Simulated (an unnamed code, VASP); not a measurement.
ZrGa2S2 in VASP and in the unnamed code

```xyz
5
Lattice="-2.4724 2.4724 3.8722 2.4724 -2.4724 3.8722 2.4724 2.4724 -3.8722" Properties=species:S:1:pos:R:3 pbc="T T T"
Zr    0.0000    0.0000    0.0000
Ga    0.0000    0.0000    5.0479
Ga    0.0000    0.0000    2.6966
S     2.4724    0.0000    1.9361
S     0.0000    2.4724    1.9361
```

Change from the starting cell: species swapped into the DyNi2Ge2 type (I4/mmm, No. 139).

Alike in both runs: task relaxation of cell and atoms; functional PBE; k mesh 10 × 10 × 10; occupations gaussian, width 0.1 eV; collinear spin.

```csv
,VASP,unnamed code
version,VASP 6.6.1,unnamed code
potentials or method,"VASP PAW PBE potentials, release 64 (Zr_sv, Ga_d, S)","scalar-relativistic, plane waves, PAW"
plane-wave cutoff (eV),600,420
valence electrons in the cell,50,50
```

```csv
,VASP,unnamed code,unnamed code less VASP
"gap on the k mesh at the Fermi level, each at its own relaxed structure (eV)",none,none,-
net moment per atom (μB),0.00,0.13,+0.134
size of the moment on the site where the two differ most (μB),0.00,0.34,+0.343
relaxed volume (Å³/atom),19.04,19.19,+0.147
relaxed length of the cell vector where the two differ most in proportion (Å),5.223,5.231,+0.0081
```

The net moments are unlike, so the other rows may belong to different states. Site moments also hang on the region over which each program counts them. A gap of «none» marks a metal or a gap that the smearing closes.

Cost of the runs:

- unnamed code: 202 s of wall time on 1 thread of an Arm Neoverse V2, started by `dft run input.yaml --threads 1 --pin off --max-ram 2560MiB --backend cpu --events-out ev --progress --plain --runs-dir out`.

Each run was timed once on a host shared with other jobs, which can slow it. The unnamed code's time covers its whole relaxation, of 5 steps. The unnamed code was a development build. These times show the scale of the cost.
